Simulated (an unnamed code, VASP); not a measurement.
## ScTe2: VASP beside the unnamed code

```xyz
3
Lattice="0.0000 3.5628 3.5628 3.5628 0.0000 3.5628 3.5628 3.5628 0.0000" Properties=species:S:1:pos:R:3 pbc="T T T"
Sc    0.0000    0.0000    0.0000
Te    1.7814    1.7814    1.7814
Te    5.3442    5.4242    5.3442
```

Alike in both runs: task single point; functional PBE; k mesh 8 × 8 × 8; occupations gaussian, width 0.05 eV; no spin polarisation.

|  | VASP | unnamed code |
| --- | --- | --- |
| version | VASP 6.6.1 | unnamed code |
| potentials or method | VASP PAW PBE potentials, release 64 (Sc_sv, Te), cutoff 520 eV | scalar-relativistic, plane waves, PAW |
| valence electrons in the cell | 23 | 43 |

The unnamed code gave:

* gap on the k mesh at the Fermi level (eV): none
* pressure (GPa): 0.0
* traceless stress, the component that is largest in VASP (GPa): 0.61
* rms of the force components (eV/Å): 0.100

Task: Estimate VASP's values.

Result: gap on the k mesh at the Fermi level (eV): none; pressure (GPa): 0.1; traceless stress, the component that is largest in VASP (GPa): 0.62; rms of the force components (eV/Å): 0.101.

Atom by atom the forces differ by 0.001 eV/Å (rms over components). A gap of «none» marks a metal or a gap that the smearing closes. VASP's potentials hold 23 valence electrons a cell and the unnamed code's 43, so a difference there can come from the potentials and not from the codes.

Spin-orbit coupling is off throughout.

Run times:

|  | VASP | unnamed code |
| --- | --- | --- |
| wall time | not given | 14 s |
| run on | 1 core | 2 threads |
| processor | Intel Xeon 6975P-C (Granite Rapids) | Arm Neoverse V2 |
| launch command | `mpirun -np 1 vasp_std > vasp.out` | `dft run input.yaml --threads 2 --pin off --max-ram 2662MiB --backend cpu --events-out ev --progress --plain --runs-dir out` |

Each run was timed once on a shared host, so it is rough. A run may also have computed things that aren't shown. The unnamed code was a development build.
